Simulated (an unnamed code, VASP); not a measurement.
## V3Si2 in VASP and in the unnamed code

The input INCAR:

```
  PREC = Accurate
  ENCUT = 600
  EDIFF = 1E-6
  ISMEAR = 0
  SIGMA = 0.1
  LREAL = False
  LASPH = True
  NELM = 80
  ALGO = Fast
  ISIF = 3
  LWAVE = False
  LCHARG = False
  GGA = PE
  IBRION = 2
  NSW = 100
  EDIFFG = -0.01
```

The input KPOINTS:

```
Automatic mesh
0
Gamma
  12 12 6
```

The input POSCAR:

```
V3Si2
1.0
    3.7619832234      0.0000000000      0.0000000000
   -1.8809916117      3.2579730401      0.0000000000
    0.0000000000      0.0000000000      6.0785539304
V Si
3 2
Direct
    0.0000000000      0.0000000000      0.0000000000
    0.3333333333      0.6666666667      0.6253910295
    0.6666666667      0.3333333333      0.3746089705
    0.3333333333      0.6666666667      0.2028778282
    0.6666666667      0.3333333333      0.7971221718
```

Input for the unnamed code:

```yaml
crystal:
  lattice:
    - [3.7619832234, 0.0, 0.0]
    - [-1.8809916117, 3.2579730401, 0.0]
    - [0.0, 0.0, 6.0785539304]
  atoms:
    - { symbol: V, position: [0.0, 0.0, 0.0] }
    - { symbol: V, position: [0.3333333333, 0.6666666667, 0.6253910295] }
    - { symbol: V, position: [0.6666666667, 0.3333333333, 0.3746089705] }
    - { symbol: Si, position: [0.3333333333, 0.6666666667, 0.2028778282] }
    - { symbol: Si, position: [0.6666666667, 0.3333333333, 0.7971221718] }
basis:
  ecutwfc: 420
kpoints:
  mp_grid: { grid: [12, 12, 6] }
hamiltonian:
  xc: pbe
scf:
  occupations: { method: gaussian, width: 0.1 }
output:
  forces: true
  stress: true
  eigenvalues: true
relax:
  adjacent_minimum: "off"
  f_tol: 0.01
  max_steps: 80
  cell: { stress_tol: 0.05 }
```

Alike in both runs: task relaxation of cell and atoms; functional PBE; k mesh 12 × 12 × 6; occupations gaussian, width 0.1 eV; no spin polarisation.

|  | VASP | unnamed code |
| --- | --- | --- |
| version | VASP 6.6.1 | unnamed code |
| potentials or method | VASP PAW PBE potentials, release 64 (V_sv, Si) | scalar-relativistic, plane waves, PAW |
| plane-wave cutoff (eV) | 600 | 420 |
| valence electrons in the cell | 47 | 47 |

```tsv
	VASP	unnamed code	unnamed code less VASP
gap on the k mesh at the Fermi level, each at its own relaxed structure (eV)	none	none	-
relaxed volume (Å³/atom)	14.92	14.91	-0.004
relaxed length of the cell vector where the two differ most in proportion (Å)	3.766	3.765	-0.0006
```

A gap of «none» marks a metal or a gap that the smearing closes.

Run times:

- unnamed code: 61 s of wall time on 1 thread of an Arm Neoverse V1, started by `dft run input.yaml --threads 1 --pin off --max-ram 2560MiB --backend cpu --events-out ev --progress --plain --runs-dir out`.

Each time is that of a single run on a host shared with other jobs, which can slow it. The unnamed code's time covers its whole relaxation, of 4 steps. The unnamed code was a development build.
